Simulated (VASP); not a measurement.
# InWSe3 (P6_3/mmc) in VASP: relaxation of cell and atoms with PBE

Aim: the relaxation of cell and atoms of InWSe3 with PBE.

All numbers are computed with VASP 6.6.1; they aren't measurements. Logs are shortened: lines on timing, memory, paths and dates and some standing lists are left out, and cuts for length are marked.

**1. The cell of the first run**

Symmetry: P6_3/mmc, No. 194, hexagonal system. The conventional cell has a = 7.192 Å, b = 7.192 Å, c = 5.721 Å, α = 90.00°, β = 90.00°, γ = 120.00°. In (site symmetry -6m2) has 12 Se at 3.51 to 3.60 Å and 6 W at 4.39 Å within 4.6 Å. Within 3.4 Å of W (site symmetry -3m) lie 6 Se at 2.56 Å and 2 W at 2.86 Å. Se (site symmetry mm2) has 2 W at 2.56 Å and 4 In at 3.51 to 3.60 Å and 8 Se at 3.52 to 3.67 Å within 3.7 Å.

The cell was generated, and may not be a known phase.

**2. Relaxation of cell and atoms, PBE**

File INCAR:

```
SYSTEM = InWSe3
  PREC = Accurate
  ENCUT = 600
  EDIFF = 1E-7
  ISMEAR = 0
  SIGMA = 0.1
  LREAL = .False.
  LASPH = .True.
  NELM = 80
  ALGO = Fast
  ISIF = 3
  LWAVE = .False.
  LCHARG = .False.
  GGA = PE
  IBRION = 2
  NSW = 100
  EDIFFG = -0.01
```

File KPOINTS:

```
regular mesh
0
Gamma
  6 6 8
  0 0 0
```

File POSCAR:

```
InWSe3
1.0
    7.1916717326      0.0000000000      0.0000000000
   -3.5958358663      6.2281704161      0.0000000000
    0.0000000000      0.0000000000      5.7210705748
In W Se
2 2 6
Direct
    0.3333333333      0.6666666667      0.7500000000
    0.6666666667      0.3333333333      0.2500000000
    0.0000000000      0.0000000000      0.0000000000
    0.0000000000      0.0000000000      0.5000000000
    0.1702088212      0.8297911788      0.2500000000
    0.3404176424      0.1702088212      0.7500000000
    0.1702088212      0.3404176424      0.2500000000
    0.8297911788      0.1702088212      0.7500000000
    0.6595823576      0.8297911788      0.2500000000
    0.8297911788      0.6595823576      0.7500000000
```

Potentials or basis: VASP PAW PBE potentials, release 64 (In_d, W_sv, Se).

The run is started by

```console
$ cat potpaw_PBE.64/In_d/POTCAR potpaw_PBE.64/W_sv/POTCAR potpaw_PBE.64/Se/POTCAR > POTCAR
$ mpirun -np 1 vasp_std > vasp.out
```

OUTCAR:

```text
SYSTEM = InWSe3
   PREC = Accurate
   ENCUT = 600
   EDIFF = 1E-7
   ISMEAR = 0
   LREAL = .False.
   LASPH = .True.
   NELM = 80
   ISIF = 3
   GGA = PE
   IBRION = 2
   NSW = 100
   EDIFFG = -0.01

 ion  position               nearest neighbor table
   1  0.333  0.667  0.750-
   2  0.667  0.333  0.250-
   3  0.000  0.000  0.000-   7 2.56  10 2.56   5 2.56   8 2.56   9 2.56   6 2.56   4 2.86   4 2.86

   4  0.000  0.000  0.500-   7 2.56  10 2.56   5 2.56   8 2.56   9 2.56   6 2.56   3 2.86   3 2.86

   5  0.170  0.830  0.250-   3 2.56   4 2.56
   6  0.340  0.170  0.750-   3 2.56   4 2.56
   7  0.170  0.340  0.250-   3 2.56   4 2.56
   8  0.830  0.170  0.750-   3 2.56   4 2.56
   9  0.660  0.830  0.250-   3 2.56   4 2.56
  10  0.830  0.660  0.750-   3 2.56   4 2.56

  LATTYP: Found a hexagonal cell.
 ALAT       =     7.1916717326
 C/A-ratio  =     0.7955133087

  Lattice vectors:

 A1 = (   7.1916717326,   0.0000000000,   0.0000000000)
 A2 = (  -3.5958358663,   6.2281704161,   0.0000000000)
 A3 = (   0.0000000000,   0.0000000000,   5.7210705748)

Analysis of symmetry for initial positions (statically):
=====================================================================
 Subroutine PRICEL returns:
 Original cell was already a primitive cell.

 Routine SETGRP: Setting up the symmetry group for a
 hexagonal supercell.

 Subroutine GETGRP returns: Found 24 space group operations
 (whereof 12 operations were pure point group operations)
 out of a pool of 24 trial point group operations.

The static configuration has the point symmetry D_3d.
 The point group associated with its full space group is D_6h.

Analysis of symmetry for dynamics (positions and initial velocities):
=====================================================================
 Subroutine PRICEL returns:
 Original cell was already a primitive cell.

 Routine SETGRP: Setting up the symmetry group for a
 hexagonal supercell.

 Subroutine GETGRP returns: Found 24 space group operations
 (whereof 12 operations were pure point group operations)
 out of a pool of 24 trial point group operations.

The dynamic configuration has the point symmetry D_3d.
 The point group associated with its full space group is D_6h.

 Subroutine INISYM returns: Found 24 space group operations
 (whereof 12 operations are pure point group operations),
 and found     1 'primitive' translations

----------------------------------------------------------------------------------------

                                     Primitive cell

  volume of cell :     256.2522

  direct lattice vectors                    reciprocal lattice vectors
     7.191671733  0.000000000  0.000000000     0.139049728  0.080280398  0.000000000
    -3.595835866  6.228170416  0.000000000     0.000000000  0.160560796  0.000000000
     0.000000000  0.000000000  5.721070575     0.000000000  0.000000000  0.174792460

  length of vectors
     7.191671733  7.191671733  5.721070575     0.160560796  0.160560796  0.174792460

  position of ions in fractional coordinates (direct lattice)
     0.333333333  0.666666667  0.750000000
     0.666666667  0.333333333  0.250000000
     0.000000000  0.000000000  0.000000000
     0.000000000  0.000000000  0.500000000
     0.170208821  0.829791179  0.250000000
     0.340417642  0.170208821  0.750000000
     0.170208821  0.340417642  0.250000000
     0.829791179  0.170208821  0.750000000
     0.659582358  0.829791179  0.250000000
     0.829791179  0.659582358  0.750000000

  ion indices of the primitive-cell ions
   primitive index   ion index
                 1           1
                 2           2
                 3           3
                 4           4
                 5           5
                 6           6
                 7           7
                 8           8
                 9           9
                10          10

----------------------------------------------------------------------------------------

 KPOINTS: regular mesh

Automatic generation of k-mesh.
 Grid dimensions read from file:
 generate k-points for:    6    6    8

 Generating k-lattice:

  Cartesian coordinates                     Fractional coordinates (reciprocal lattice)
     0.023174955  0.013380066  0.000000000     0.166666667  0.000000000  0.000000000
     0.000000000  0.026760133  0.000000000     0.000000000  0.166666667  0.000000000
     0.000000000  0.000000000  0.021849058     0.000000000  0.000000000  0.125000000

  Length of vectors
     0.026760133  0.026760133  0.021849058

  Shift w.r.t. Gamma in fractional coordinates (k-lattice)
     0.000000000  0.000000000  0.000000000

 Subroutine IBZKPT returns following result:
 ===========================================

 Found     35 irreducible k-points:

 Following reciprocal coordinates:
            Coordinates               Weight
  0.000000  0.000000  0.000000      1.000000
  0.166667  0.000000  0.000000      6.000000
  0.333333  0.000000  0.000000      6.000000
  0.500000  0.000000  0.000000      3.000000
  0.166667  0.166667  0.000000      6.000000
  0.333333  0.166667  0.000000     12.000000
[... 16 lines left out ...]
  0.166667  0.000000  0.375000     12.000000
  0.333333  0.000000  0.375000     12.000000
 [... further k-points ...]
   k-points           NKPTS =     35   k-points in BZ     NKDIM =     35   number of bands    NBANDS=     54
   number of dos      NEDOS =    301   number of ions     NIONS =     10
   total plane-waves  NPLWV = 172800
   dimension x,y,z NGX =    60 NGY =   60 NGZ =   48
   dimension x,y,z NGXF=   120 NGYF=  120 NGZF=   96
   ions per type =               2   2   6
   NGX,Y,Z   is equivalent  to a cutoff of  13.87, 13.87, 13.95 a.u.
   NGXF,Y,Z  is equivalent  to a cutoff of  27.74, 27.74, 27.90 a.u.
 SYSTEM =  InWSe3
   PREC   = accura    normal or accurate (medium, high low for compatibility)
   ISTART =      0    job   : 0-new  1-cont  2-samecut
   ICHARG =      2    charge: 1-file 2-atom 10-const
   ISPIN  =      1    spin polarized calculation?
   LNONCOLLINEAR =      F non collinear calculations
   LSORBIT =      F    spin-orbit coupling
   LASPH  =      T    aspherical Exc in radial PAW
   ENCUT  =  600.0 eV  44.10 Ry    6.64 a.u.  14.36 14.36 11.43*2*pi/ulx,y,z
   NELM   =     80;   NELMIN=  2; NELMDL= -5     # of ELM steps
   EDIFF  = 0.1E-06   stopping-criterion for ELM
   LREAL  =      F    real-space projection
   EDIFFG = -.1E-01   stopping-criterion for IOM
   NSW    =    100    number of steps for IOM
   IBRION =      2    ionic relax: 0-MD 1-quasi-New 2-CG
   NFREE  =      1    steps in history (QN), initial steepest desc. (CG)
   ISIF   =      3    stress and relaxation
   ISYM   =      2    0-nonsym 1-usesym 2-fastsym
   POTIM  = 0.5000    time-step for ionic-motion
   TEBEG  =    0.0;   TEEND  =   0.0 temperature during run
   PSTRESS=    0.0 pullay stress
   NELECT =      90.0000    total number of electrons
   NUPDOWN=      -1.0000    fix difference up-down
   EMIN   =  10.00;   EMAX   =-10.00  energy-range for DOS
   EFERMI =   0.00;   METHOD = LEGACY
   ISMEAR =     0;   SIGMA  =   0.10  broadening in eV -4-tet -1-fermi 0-gaus
   EFERMI_NEDOS =   21; number of points for ismear=-14 and -15
   IALGO  =     68    algorithm
   IMIX   =      4    mixing-type and parameters
     AMIX     =   0.40;   BMIX     =  1.00
     AMIX_MAG =   1.60;   BMIX_MAG =  1.00
  volume/ion in A,a.u.               =      25.63       172.93
  Fermi-wavevector in a.u.,A,eV,Ry     =   1.155047  2.182723 18.152000  1.334134
  Thomas-Fermi vector in A             =   2.291679
   LORBIT       =      0    0 simple, 1 ext, 2 COOP (PROOUT), +10 PAW based schemes
   GGA     = PE    functional components
   LHFCALC =     F    Hartree Fock is set to
   AEXX    =    0.0000 exact exchange contribution
   IVDW    =     0    specifies the selected vdW correction
   LEPSILON=     F    determine dielectric tensor
   LRPA    =     F    only Hartree local field effects (RPA)
 conjugate gradient relaxation of ions
 non-spin polarized calculation
 RMM-DIIS sequential band-by-band and
 Gauss-broadening in eV      SIGMA  =   0.10
  energy-cutoff  :      600.00
  volume of cell :      256.25
 maximum number of plane-waves:      8592
 NGX is ok and might be reduce to    60
   NGX = 29   NGY = 29   NGZ = 23

--------------------------------------- Ionic step        1  -------------------------------------------

 number of electron      89.9999986 magnetization

 Free energy of the ion-electron system (eV)
  ---------------------------------------------------
  ext. energy  EPLUGINS =         0.00000000
  ---------------------------------------------------
  free energy    TOTEN  =       -53.89767928 eV

  energy without entropy =      -53.87837877  energy(sigma->0) =      -53.88802903

------------------------ aborting loop because EDIFF is reached ----------------------------------------

  FORCE on cell =-STRESS in cart. coord.  units (eV):
  Direction    XX          YY          ZZ          XY          YZ          ZX
  --------------------------------------------------------------------------------------
  -------------------------------------------------------------------------------------
  Total        0.1131060      0.1131060      0.4426432      0.0000000      0.0000000      0.0000000
  in kB        0.7071778      0.7071778      2.7675577      0.0000000      0.0000000      0.0000000
  external PRESSURE =       1.3939711 kB  Pullay stress =       0.0000000 kB
[... 113 lines left out ...]
  FREE ENERGIE OF THE ION-ELECTRON SYSTEM (eV)
  ---------------------------------------------------
  free  energy   TOTEN  =       -53.8985553341 eV

  energy  without entropy=      -53.8793630389  energy(sigma->0) =      -53.88895919

[... ionic steps 4 to 10 ...]

--------------------------------------- Ionic step       11  -------------------------------------------

 number of electron      89.9999988 magnetization

------------------------ aborting loop because EDIFF is reached ----------------------------------------

  FORCE on cell =-STRESS in cart. coord.  units (eV):
  Direction    XX          YY          ZZ          XY          YZ          ZX
  --------------------------------------------------------------------------------------
  -------------------------------------------------------------------------------------
  Total       -0.0440103     -0.0440103     -0.1208901      0.0000000     -0.0000000      0.0000000
  in kB       -0.2765461     -0.2765461     -0.7596336      0.0000000     -0.0000000      0.0000000
  external PRESSURE =      -0.4375753 kB  Pullay stress =       0.0000000 kB
[... 73 lines left out ...]
  energy  without entropy=      -53.8816180534  energy(sigma->0) =      -53.89081902

--------------------------------------- Ionic step       13  -------------------------------------------

 number of electron      89.9999988 magnetization

 Free energy of the ion-electron system (eV)
  ---------------------------------------------------
  ext. energy  EPLUGINS =         0.00000000
  ---------------------------------------------------
  free energy    TOTEN  =       -53.90006571 eV

  energy without entropy =      -53.88168986  energy(sigma->0) =      -53.89087779

 E-fermi :   4.7457     XC(G=0):  -9.7059

 val. band max:        4.7390243648   @ k =   0.0000   0.0000   0.3750
 cond. band min:       4.7478255128   @ k =   0.0000   0.0000   0.3750
 fundamental gap:      0.0088011480
 Fermi energy:         4.7457126256

 k-point     1 :       0.0000    0.0000    0.0000
  band No.  band energies     occupation
      1     -70.4558      2.00000
      2     -70.4223      2.00000
      3     -34.8767      2.00000
      4     -34.6605      2.00000
      5     -34.6605      2.00000
      6     -34.5882      2.00000
[... 1357 lines left out ...]
     53       7.4594      0.00000
     54       7.5982      0.00000

 [... further k-points ...]

------------------------ aborting loop because EDIFF is reached ----------------------------------------

  FORCE on cell =-STRESS in cart. coord.  units (eV):
  Direction    XX          YY          ZZ          XY          YZ          ZX
  --------------------------------------------------------------------------------------
  -------------------------------------------------------------------------------------
  Total        0.0099543      0.0099543     -0.0081151      0.0000000     -0.0000000      0.0000000
  in kB        0.0625995      0.0625995     -0.0510335      0.0000000     -0.0000000      0.0000000
  external PRESSURE =       0.0247219 kB  Pullay stress =       0.0000000 kB
[... 25 lines left out ...]
  FREE ENERGIE OF THE ION-ELECTRON SYSTEM (eV)
  ---------------------------------------------------
  free  energy   TOTEN  =       -53.9000657082 eV

  energy  without entropy=      -53.8816898631  energy(sigma->0) =      -53.89087779

 reached required accuracy - stopping structural energy minimisation
```

It took 2.6 h on 1 thread of Oxide Virtual Turin-like, shared host; peak memory 0.79 GiB.

Results:

* Free energy: -53.9001 eV
* Relaxed volume: 25.48 Å³/atom
* Relaxed cell: a = 7.166 Å, b = 7.166 Å, c = 5.729 Å, α = 90.00°, β = 90.00°, γ = 120.00°
* Space group after relaxing (to 0.1 Å): P6_3/mmc (No. 194)
* Energy gained by relaxing: 0.2 meV/atom
* Ionic steps: 13
* Pressure after relaxing: 0.0 GPa
* Band gap on the k mesh: zero (bands 45 and 46 overlap by 1.09 eV)

Step by step:
```
step  energy change (eV)  largest force (eV/Å)  pressure (GPa)  volume (Å³)
   1              0.0000                0.0794            0.14       256.25
   2             -0.0005                0.0198           -0.30       257.08
   3             -0.0009                0.0187           -0.12       256.76
   4             -0.0015                0.0177           -0.08       256.29
   5             -0.0021                0.0164           -0.03       255.69
   6             -0.0020                0.0135            0.07       254.49
   7             -0.0022                0.0156           -0.01       255.22
   8             -0.0022                0.0151            0.01       255.06
   9             -0.0022                0.0153            0.01       255.12
  10             -0.0024                0.0055           -0.04       254.98
  11             -0.0024                0.0060           -0.04       254.97
  12             -0.0023                0.0058            0.07       254.53
  13             -0.0024                0.0004            0.00       254.77
```

Final structure:
```
In W Se
1.0
     7.16566    0.00000    0.00000
    -3.58283    6.20564    0.00000
     0.00000    0.00000    5.72935
In W Se
2 2 6
Direct
  0.33333 0.66667 0.75000
  0.66667 0.33333 0.25000
  0.00000 0.00000 0.00000
  0.00000 0.00000 0.50000
  0.17107 0.82893 0.25000
  0.34214 0.17107 0.75000
  0.17107 0.34214 0.25000
  0.82893 0.17107 0.75000
  0.65786 0.82893 0.25000
  0.82893 0.65786 0.75000
```

Caveat: spin-orbit coupling is left out, which moves the levels of the heavy elements.
